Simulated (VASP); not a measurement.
Input of a VASP 6.6.1 run:

INCAR

```
ALGO = Fast ; EDIFF = 1E-7
ENCUT = 520 ; GGA = PE
ISIF = 2 ; ISMEAR = -1
IVDW = 13 ; LASPH = T
LCHARG = F ; LREAL = F
LWAVE = F ; NBANDS = 42
NELM = 100 ; PREC = Accurate
SIGMA = 0.02
```

KPOINTS

```
k-points
0
Gamma
  12 12 2
```

The input POSCAR:

```
Cu
1.0
    2.4698208554      0.0000000000      0.0000000000
   -1.2349104277      2.1389276036      0.0000000000
    0.0000000000      0.0000000000     24.2434459966
Cu
6
Direct
    0.3333333333      0.6666666667      0.7103855800
    0.6666666667      0.3333333333      0.5420091400
    0.0000000000      0.0000000000      0.6262355500
    0.3333333333      0.6666666667      0.4579908600
    0.6666666667      0.3333333333      0.2896144200
    0.0000000000      0.0000000000      0.3737644500
```

Potentials or basis: VASP PAW PBE potentials, release 64 (Cu).

Run with:

```console
$ cat potpaw_PBE.64/Cu/POTCAR > POTCAR
$ mpirun -np 1 vasp_std > vasp.out
```

Predict the dispersion energy per atom.

-0.519 eV.

What does it give for the largest force?

0.314 eV/Å.

Predict the band gap on the k mesh.

zero (bands 33 and 34 overlap by 5.41 eV).

Forces on the atoms (eV/Å):
```
Cu   0.000  0.000  0.314
Cu   0.000  0.000  0.010
Cu   0.000  0.000 -0.055
Cu   0.000  0.000 -0.010
Cu   0.000  0.000 -0.314
Cu   0.000  0.000  0.055
```

Caveat: there is no dipole correction, which matters where the two faces differ.

The PBE+D4 single point behind this (6 atoms in its input) took 6.6 min on one MPI rank of AMD EPYC 7R43 (Zen 3). The host was shared, so the time is rough.
